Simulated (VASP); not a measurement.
# Mg11CdF24 (a cell with a defect) in VASP: further runs

The runs below take Mg11CdF24 (a cell with a defect) through single point, with PBE.

All numbers are computed with VASP 6.6.1; they aren't measurements. Logs are shortened: lines on timing, memory, paths and dates and some standing lists are left out, and cuts for length are marked.

## (1) The cell of the first run

The cell holds a defect, 36 atoms: a = 6.527 Å, b = 6.527 Å, c = 9.143 Å, α = 90.00°, β = 90.00°, γ = 90.00°.

## (2) Single point, PBE

Contents of INCAR:

```
ALGO     = Normal         # electronic algorithm
EDIFF    = 1E-7           # SCF threshold, eV
ENCUT    = 520            # plane-wave cutoff, eV
GGA      = PE             # functional
ISIF     = 2              # what is computed and relaxed
ISMEAR   = -1             # smearing method
LASPH    = T              # aspherical terms in the spheres
LCHARG   = F              # write CHGCAR
LREAL    = Auto         
LUSENCCL = F            
LWAVE    = F              # write WAVECAR
NBANDS   = 125            # bands
NELM     = 100            # most SCF steps
PREC     = Accurate       # precision mode
SIGMA    = 0.01           # smearing width, eV
```

Contents of KPOINTS:

```
k-points
0
Gamma
  3 3 2
```

Contents of POSCAR:

```
Mg11CdF24
1.0
    4.6151966100      4.6151966100      0.0000000000
   -4.6151966100      4.6151966100      0.0000000000
    0.0000000000      0.0000000000      9.1433505300
Cd Mg F
1 11 24
Direct
    0.5000000000      0.0000000000      0.1666666667
    0.5000000000      0.0000000000      0.5069131131
    0.5000000000      0.0000000000      0.8264202202
    0.0000000000      0.5000000000      0.1666666667
    0.0000000000      0.5000000000      0.5011692828
    0.0000000000      0.5000000000      0.8321640505
    0.0000000000      0.0000000000     -0.0040455025
    0.0000000000      0.0000000000      0.3373788359
    0.0000000000      0.0000000000      0.6666666667
    0.5000000000      0.5000000000     -0.0053130554
    0.5000000000      0.5000000000      0.3386463887
    0.5000000000      0.5000000000      0.6666666667
    0.7077708396      0.0000000000     -0.0211174904
    0.7077708396      0.0000000000      0.3544508237
    0.6989889441      0.0000000000      0.6666666667
    0.1967265879      0.5000000000     -0.0006568315
    0.1967265879      0.5000000000      0.3339901649
    0.1984394827      0.5000000000      0.6666666667
    0.5000000000      0.6791625641      0.1666666667
    0.5000000000      0.6973597551      0.5018535052
    0.5000000000      0.6973597551      0.8314798282
    0.0000000000      0.1946975742      0.1666666667
    0.0000000000      0.1998319746      0.5029664505
    0.0000000000      0.1998319746      0.8303668828
    0.2922291604      0.0000000000     -0.0211174904
    0.2922291604      0.0000000000      0.3544508237
    0.3010110559      0.0000000000      0.6666666667
    0.8032734121      0.5000000000     -0.0006568315
    0.8032734121      0.5000000000      0.3339901649
    0.8015605173      0.5000000000      0.6666666667
    0.5000000000      0.3208374359      0.1666666667
    0.5000000000      0.3026402449      0.5018535052
    0.5000000000      0.3026402449      0.8314798282
    0.0000000000      0.8053024258      0.1666666667
    0.0000000000      0.8001680254      0.5029664505
    0.0000000000      0.8001680254      0.8303668828
```

Potentials or basis: VASP PAW PBE potentials, release 64 (Cd, Mg, F).

Started as:

```bash
cat potpaw_PBE.64/Cd/POTCAR potpaw_PBE.64/Mg/POTCAR potpaw_PBE.64/F/POTCAR > POTCAR
mpirun -np 1 vasp_std > vasp.out
```

OUTCAR:

```text
EDIFF = 1E-7
   ENCUT = 520
   GGA = PE
   ISIF = 2
   ISMEAR = -1
   LASPH = T
   LREAL = Auto
   NELM = 100
   PREC = Accurate

 ion  position               nearest neighbor table
   1  0.500  0.000  0.167-  19 2.09  31 2.09  26 2.19  14 2.19  13 2.19  25 2.19   2 3.11   3 3.11
                             8 3.62   8 3.62   7 3.62   7 3.62  11 3.62  11 3.62  10 3.62  10 3.62
   2  0.500  0.000  0.507-  14 1.94  26 1.94  15 1.95  27 1.95  20 1.98  32 1.98   3 2.92   1 3.11
                             9 3.58  12 3.58  12 3.58   9 3.58  11 3.61  11 3.61   8 3.61   8 3.61
   3  0.500  0.000  0.826-  13 1.94  25 1.94  15 1.95  27 1.95  21 1.98  33 1.98   2 2.92   1 3.11
                             9 3.58  12 3.58  12 3.58   9 3.58  10 3.61  10 3.61   7 3.61   7 3.61
   4  0.000  0.500  0.167-  22 1.99  34 1.99  29 2.00  17 2.00  16 2.00  28 2.00   5 3.06   6 3.06
                             8 3.62   8 3.62   7 3.62   7 3.62  11 3.62  11 3.62  10 3.62  10 3.62
   5  0.000  0.500  0.501-  23 1.96  35 1.96  30 1.99  18 1.99  17 2.00  29 2.00   6 3.03   4 3.06
                            11 3.59  11 3.59   8 3.59   8 3.59   9 3.60   9 3.60  12 3.60  12 3.60
   6  0.000  0.500  0.832-  24 1.96  36 1.96  30 1.99  18 1.99  16 2.00  28 2.00   5 3.03   4 3.06
                            10 3.59  10 3.59   7 3.59   7 3.59   9 3.60   9 3.60  12 3.60  12 3.60
   7  0.000  0.000  0.996-  13 1.91  25 1.91  24 2.00  36 2.00  34 2.01  22 2.01   9 3.01   8 3.12
                             6 3.59   6 3.59   3 3.61   3 3.61   4 3.62   4 3.62   1 3.62   1 3.62
   8  0.000  0.000  0.337-  14 1.91  26 1.91  23 2.00  35 2.00  34 2.01  22 2.01   9 3.01   7 3.12
                             5 3.59   5 3.59   2 3.61   2 3.61   4 3.62   4 3.62   1 3.62   1 3.62
   9  0.000  0.000  0.667-  15 1.96  27 1.96  24 1.99  36 1.99  35 1.99  23 1.99   7 3.01   8 3.01
[... 29 lines left out ...]
  35  0.000  0.800  0.503-   5 1.96   9 1.99   8 2.00
  36  0.000  0.800  0.830-   6 1.96   9 1.99   7 2.00

  LATTYP: Found a simple tetragonal cell.
 ALAT       =     6.5268736389
 C/A-ratio  =     1.4008775159

  Lattice vectors:

 A1 = (   4.6151966100,   4.6151966100,   0.0000000000)
 A2 = (  -4.6151966100,   4.6151966100,   0.0000000000)
 A3 = (   0.0000000000,   0.0000000000,   9.1433505300)

Analysis of symmetry for initial positions (statically):
=====================================================================
 Subroutine PRICEL returns:
 Original cell was already a primitive cell.

 Routine SETGRP: Setting up the symmetry group for a
 simple tetragonal supercell.

 Subroutine GETGRP returns: Found  8 space group operations
 (whereof  4 operations were pure point group operations)
 out of a pool of 16 trial point group operations.

The static configuration has the point symmetry C_2v.
 The point group associated with its full space group is D_2h.

Analysis of symmetry for dynamics (positions and initial velocities):
=====================================================================
 Subroutine PRICEL returns:
 Original cell was already a primitive cell.

 Routine SETGRP: Setting up the symmetry group for a
 simple tetragonal supercell.

 Subroutine GETGRP returns: Found  8 space group operations
 (whereof  4 operations were pure point group operations)
 out of a pool of 16 trial point group operations.

The dynamic configuration has the point symmetry C_2v.
 The point group associated with its full space group is D_2h.

 Subroutine INISYM returns: Found  8 space group operations
 (whereof  4 operations are pure point group operations),
 and found     1 'primitive' translations

----------------------------------------------------------------------------------------

                                     Primitive cell

  volume of cell :     389.5075

  direct lattice vectors                    reciprocal lattice vectors
     4.615196610  4.615196610  0.000000000     0.108337746  0.108337746 -0.000000000
    -4.615196610  4.615196610  0.000000000    -0.108337746  0.108337746  0.000000000
     0.000000000  0.000000000  9.143350530     0.000000000 -0.000000000  0.109369098

  length of vectors
     6.526873639  6.526873639  9.143350530     0.153212710  0.153212710  0.109369098

  position of ions in fractional coordinates (direct lattice)
     0.500000000  0.000000000  0.166666667
     0.500000000  0.000000000  0.506913113
     0.500000000  0.000000000  0.826420220
     0.000000000  0.500000000  0.166666667
     0.000000000  0.500000000  0.501169283
     0.000000000  0.500000000  0.832164050
[... 28 lines left out ...]
     0.000000000  0.800168025  0.502966450
     0.000000000  0.800168025  0.830366883

  ion indices of the primitive-cell ions
   primitive index   ion index
                 1           1
                 2           2
                 3           3
                 4           4
                 5           5
                 6           6
[... 28 lines left out ...]
                35          35
                36          36

----------------------------------------------------------------------------------------

 KPOINTS: k-points

Automatic generation of k-mesh.
 Grid dimensions read from file:
 generate k-points for:    3    3    2

 Generating k-lattice:

  Cartesian coordinates                     Fractional coordinates (reciprocal lattice)
     0.036112582  0.036112582 -0.000000000     0.333333333  0.000000000  0.000000000
    -0.036112582  0.036112582  0.000000000     0.000000000  0.333333333  0.000000000
     0.000000000 -0.000000000  0.054684549     0.000000000  0.000000000  0.500000000

  Length of vectors
     0.051070903  0.051070903  0.054684549

  Shift w.r.t. Gamma in fractional coordinates (k-lattice)
     0.000000000  0.000000000  0.000000000

 Subroutine IBZKPT returns following result:
 ===========================================

 Found      8 irreducible k-points:

 Following reciprocal coordinates:
            Coordinates               Weight
  0.000000  0.000000  0.000000      1.000000
  0.333333  0.000000  0.000000      2.000000
  0.000000  0.333333  0.000000      2.000000
  0.333333  0.333333  0.000000      4.000000
  0.000000  0.000000  0.500000      1.000000
  0.333333  0.000000  0.500000      2.000000
  0.000000  0.333333  0.500000      2.000000
  0.333333  0.333333  0.500000      4.000000
   k-points           NKPTS =      8   k-points in BZ     NKDIM =      8   number of bands    NBANDS=    125
   number of dos      NEDOS =    301   number of ions     NIONS =     36
   total plane-waves  NPLWV = 175000
   dimension x,y,z NGX =    50 NGY =   50 NGZ =   70
   dimension x,y,z NGXF=   100 NGYF=  100 NGZF=  140
   ions per type =               1  11  24
   NGX,Y,Z   is equivalent  to a cutoff of  12.74, 12.74, 12.73 a.u.
   NGXF,Y,Z  is equivalent  to a cutoff of  25.47, 25.47, 25.46 a.u.
 SYSTEM =  unknown system
   PREC   = accura    normal or accurate (medium, high low for compatibility)
   ISTART =      0    job   : 0-new  1-cont  2-samecut
   ICHARG =      2    charge: 1-file 2-atom 10-const
   ISPIN  =      1    spin polarized calculation?
   LNONCOLLINEAR =      F non collinear calculations
   LSORBIT =      F    spin-orbit coupling
   LASPH  =      T    aspherical Exc in radial PAW
   ENCUT  =  520.0 eV  38.22 Ry    6.18 a.u.  12.14 12.14 17.00*2*pi/ulx,y,z
   NELM   =    100;   NELMIN=  2; NELMDL= -5     # of ELM steps
   EDIFF  = 0.1E-06   stopping-criterion for ELM
   LREAL  =      T    real-space projection
   EDIFFG = 0.1E-05   stopping-criterion for IOM
   NSW    =      0    number of steps for IOM
   IBRION =     -1    ionic relax: 0-MD 1-quasi-New 2-CG
   NFREE  =      0    steps in history (QN), initial steepest desc. (CG)
   ISIF   =      2    stress and relaxation
   ISYM   =      2    0-nonsym 1-usesym 2-fastsym
   POTIM  = 0.5000    time-step for ionic-motion
   TEBEG  =    0.0;   TEEND  =   0.0 temperature during run
   PSTRESS=    0.0 pullay stress
   NELECT =     202.0000    total number of electrons
   NUPDOWN=      -1.0000    fix difference up-down
   EMIN   =  10.00;   EMAX   =-10.00  energy-range for DOS
   EFERMI =   0.00;   METHOD = LEGACY
   ISMEAR =    -1;   SIGMA  =   0.01  broadening in eV -4-tet -1-fermi 0-gaus
   EFERMI_NEDOS =   21; number of points for ismear=-14 and -15
   IALGO  =     38    algorithm
   IMIX   =      4    mixing-type and parameters
     AMIX     =   0.40;   BMIX     =  1.00
     AMIX_MAG =   1.60;   BMIX_MAG =  1.00
  volume/ion in A,a.u.               =      10.82        73.01
  Fermi-wavevector in a.u.,A,eV,Ry     =   1.315285  2.485529 23.537751  1.729976
  Thomas-Fermi vector in A             =   2.445479
   LORBIT       =      0    0 simple, 1 ext, 2 COOP (PROOUT), +10 PAW based schemes
   GGA     = PE    functional components
   LHFCALC =     F    Hartree Fock is set to
   AEXX    =    0.0000 exact exchange contribution
   IVDW    =     0    specifies the selected vdW correction
   LEPSILON=     F    determine dielectric tensor
   LRPA    =     F    only Hartree local field effects (RPA)
 non-spin polarized calculation
  energy-cutoff  :      520.00
  volume of cell :      389.51
 maximum number of plane-waves:     10509
 NGX is ok and might be reduce to    50

 number of electron     201.9999987 magnetization

 Free energy of the ion-electron system (eV)
  ---------------------------------------------------
  ext. energy  EPLUGINS =         0.00000000
  ---------------------------------------------------
  free energy    TOTEN  =      -183.09425592 eV

  energy without entropy =     -183.09425592  energy(sigma->0) =     -183.09425592

 E-fermi :  -0.3338     XC(G=0):  -9.8935

 val. band max:       -0.6365266984   @ k =   0.3333   0.3333   0.5000
 cond. band min:       5.3350293714   @ k =   0.0000   0.0000   0.0000
 fundamental gap:      5.9715560698
 Fermi energy:        -0.3337821004

 k-point     1 :       0.0000    0.0000    0.0000
  band No.  band energies     occupation
      1     -21.9956      2.00000
      2     -21.7470      2.00000
      3     -21.6449      2.00000
      4     -21.5384      2.00000
      5     -21.4481      2.00000
      6     -21.3441      2.00000
[... 917 lines left out ...]
    112      11.4174      0.00000
    113      11.5707      0.00000
 [bands above 113 left out]

------------------------ aborting loop because EDIFF is reached ----------------------------------------

  FORCE on cell =-STRESS in cart. coord.  units (eV):
  Direction    XX          YY          ZZ          XY          YZ          ZX
  --------------------------------------------------------------------------------------
  -------------------------------------------------------------------------------------
  Total       19.7567562     19.7567562     22.1361413     -1.1100475      0.0000000      0.0000000
  in kB       81.2662917     81.2662917     91.0535160     -4.5660047      0.0000000      0.0000000
  external PRESSURE =      84.5286998 kB  Pullay stress =       0.0000000 kB

 VOLUME and BASIS-vectors are now :
 -----------------------------------------------------------------------------
  energy-cutoff  :      520.00
  volume of cell :      389.51
      direct lattice vectors                 reciprocal lattice vectors
     4.615196610  4.615196610  0.000000000     0.108337746  0.108337746 -0.000000000
    -4.615196610  4.615196610  0.000000000    -0.108337746  0.108337746  0.000000000
     0.000000000  0.000000000  9.143350530     0.000000000 -0.000000000  0.109369098

 POSITION                                       TOTAL-FORCE (eV/Angst)
 -----------------------------------------------------------------------------------
      2.30760      2.30760      1.52389        -0.000000     -0.000000      0.000000
      2.30760      2.30760      4.63488        -0.000000     -0.000000     -0.005290
      2.30760      2.30760      7.55625        -0.000000     -0.000000      0.005290
     -2.30760      2.30760      1.52389        -0.000000     -0.000000     -0.000000
     -2.30760      2.30760      4.58237        -0.000000     -0.000000      0.000590
     -2.30760      2.30760      7.60877        -0.000000     -0.000000     -0.000590
[... 28 lines left out ...]
     -3.69293      3.69293      4.59880         0.001463     -0.001463     -0.002110
     -3.69293      3.69293      7.59234         0.001463     -0.001463      0.002110
 -----------------------------------------------------------------------------------
    total drift:                               -0.000000      0.000000      0.000606

  FREE ENERGIE OF THE ION-ELECTRON SYSTEM (eV)
  ---------------------------------------------------
  free  energy   TOTEN  =      -183.0942559247 eV

  energy  without entropy=     -183.0942559247  energy(sigma->0) =     -183.09425592
```

Wall time 4.7 min (1 × NVIDIA H100 80GB with 1 thread of Intel Xeon Platinum 8481C at 2.70GHz (Sapphire Rapids), shared host); peak memory 1.5 GiB.

What came out:

```yaml
Free_energy: -183.0943 eV
Pressure: 8.5 GPa
Largest_force: 0.160 eV/Å
Band_gap_on_the_k_mesh: 5.97 eV
```

Forces on the atoms (eV/Å):
```
Cd   0.000  0.000  0.000
Mg   0.000  0.000 -0.005
Mg   0.000  0.000  0.005
Mg   0.000  0.000  0.000
Mg   0.000  0.000  0.001
Mg   0.000  0.000 -0.001
Mg   0.000  0.000 -0.006
Mg   0.000  0.000  0.006
Mg   0.000  0.000  0.000
Mg   0.000  0.000  0.007
Mg   0.000  0.000 -0.007
Mg   0.000  0.000  0.000
F    0.044  0.044 -0.085
F    0.044  0.044  0.085
F   -0.002 -0.002  0.000
F   -0.001 -0.001 -0.001
F   -0.001 -0.001  0.001
F    0.000  0.000  0.000
F    0.113 -0.113  0.000
F    0.001 -0.001  0.004
F    0.001 -0.001 -0.004
F    0.002 -0.002  0.000
F   -0.001  0.001 -0.002
F   -0.001  0.001  0.002
F   -0.044 -0.044 -0.085
F   -0.044 -0.044  0.085
F    0.002  0.002  0.000
F    0.001  0.001 -0.001
F    0.001  0.001  0.001
F    0.000  0.000  0.000
F   -0.113  0.113  0.000
F   -0.001  0.001  0.004
F   -0.001  0.001 -0.004
F   -0.002  0.002  0.000
F    0.001 -0.001 -0.002
F    0.001 -0.001  0.002
```

## (3) Single point, PBE

Contents of INCAR:

```
SYSTEM = Mg11CdF24
ALGO = Normal ; EDIFF = 1E-6
ENCUT = 520 ; GGA = PE
ISIF = 2 ; ISMEAR = -1
LASPH = .TRUE. ; LCHARG = .FALSE.
LREAL = Auto ; LUSENCCL = .FALSE.
LWAVE = .FALSE. ; NBANDS = 125
NELM = 100 ; PREC = Accurate
SIGMA = 0.01
```

Contents of KPOINTS:

```
k-points
0
G
  3 3 2
  0 0 0
```

Contents of POSCAR:

```
Mg11CdF24
1.0
    4.6151966100      4.6151966100      0.0000000000
   -4.6151966100      4.6151966100      0.0000000000
    0.0000000000      0.0000000000      9.1433505300
Cd Mg F
1 11 24
Direct
    0.5000000000      0.0000000000      0.1666666667
    0.5000000000      0.0000000000      0.5000000000
    0.5000000000      0.0000000000      0.8333333333
    0.0000000000      0.5000000000      0.1666666667
    0.0000000000      0.5000000000      0.5000000000
    0.0000000000      0.5000000000      0.8333333333
    0.0000000000      0.0000000000      0.0000000000
    0.0000000000      0.0000000000      0.3333333333
    0.0000000000      0.0000000000      0.6666666667
    0.5000000000      0.5000000000      0.0000000000
    0.5000000000      0.5000000000      0.3333333333
    0.5000000000      0.5000000000      0.6666666667
    0.6970798600      0.0000000000      0.0000000000
    0.6970798600      0.0000000000      0.3333333333
    0.6970798600      0.0000000000      0.6666666667
    0.1970798600      0.5000000000      0.0000000000
    0.1970798600      0.5000000000      0.3333333333
    0.1970798600      0.5000000000      0.6666666667
    0.5000000000      0.6970798600      0.1666666667
    0.5000000000      0.6970798600      0.5000000000
    0.5000000000      0.6970798600      0.8333333333
    0.0000000000      0.1970798600      0.1666666667
    0.0000000000      0.1970798600      0.5000000000
    0.0000000000      0.1970798600      0.8333333333
    0.3029201400      0.0000000000      0.0000000000
    0.3029201400      0.0000000000      0.3333333333
    0.3029201400      0.0000000000      0.6666666667
    0.8029201400      0.5000000000      0.0000000000
    0.8029201400      0.5000000000      0.3333333333
    0.8029201400      0.5000000000      0.6666666667
    0.5000000000      0.3029201400      0.1666666667
    0.5000000000      0.3029201400      0.5000000000
    0.5000000000      0.3029201400      0.8333333333
    0.0000000000      0.8029201400      0.1666666667
    0.0000000000      0.8029201400      0.5000000000
    0.0000000000      0.8029201400      0.8333333333
```

Potentials or basis: VASP PAW PBE potentials, release 64 (Cd, Mg, F).

Started as:

```bash
cat potpaw_PBE.64/Cd/POTCAR potpaw_PBE.64/Mg/POTCAR potpaw_PBE.64/F/POTCAR > POTCAR
mpirun -np 1 vasp_std > vasp.out
```

Run time: 3.8 min. Hardware: 1 × NVIDIA H100 80GB with 1 thread of Intel Xeon Platinum 8481C at 2.70GHz (Sapphire Rapids), shared host; peak memory 1.5 GiB.

It converged, with:

```yaml
Free_energy: -181.2419 eV
Pressure: 11.0 GPa
Largest_force: 4.006 eV/Å
Band_gap_on_the_k_mesh: 5.19 eV
```

Forces on the atoms (eV/Å):
```
Cd   0.000  0.000  0.000
Mg   0.000  0.000  0.104
Mg   0.000  0.000 -0.104
Mg   0.000  0.000  0.000
Mg   0.000  0.000  0.010
Mg   0.000  0.000 -0.010
Mg   0.000  0.000 -0.060
Mg   0.000  0.000  0.060
Mg   0.000  0.000  0.000
Mg   0.000  0.000  0.016
Mg   0.000  0.000 -0.016
Mg   0.000  0.000  0.000
F    1.741  1.741 -3.015
F    1.741  1.741  3.015
F    0.010  0.010  0.000
F    0.013  0.013  0.003
F    0.013  0.013 -0.003
F    0.020  0.020  0.000
F    2.833 -2.833  0.000
F   -0.017  0.017 -0.013
F   -0.017  0.017  0.013
F   -0.012  0.012  0.000
F   -0.030  0.030  0.007
F   -0.030  0.030 -0.007
F   -1.741 -1.741 -3.015
F   -1.741 -1.741  3.015
F   -0.010 -0.010  0.000
F   -0.013 -0.013  0.003
F   -0.013 -0.013 -0.003
F   -0.020 -0.020  0.000
F   -2.833  2.833  0.000
F    0.017 -0.017 -0.013
F    0.017 -0.017  0.013
F    0.012 -0.012  0.000
F    0.030 -0.030  0.007
F    0.030 -0.030 -0.007
```

Stress tensor (GPa, compression positive):
```
10.30 -0.82  0.00
-0.82 10.30  0.00
 0.00  0.00 12.33
```

Levels at points of the mesh, in eV from the valence-band top:
| k point | band 99 | band 100 | band 101 | band 102 | band 103 | band 104 |
| --- | --- | --- | --- | --- | --- | --- |
| (0.00, 0.00, 0.00) | -1.82 | -0.50 | -0.18 | 5.19 | 7.80 | 7.93 |
| (0.00, 0.00, 0.50) | -1.91 | -0.49 | -0.20 | 5.90 | 6.12 | 9.40 |
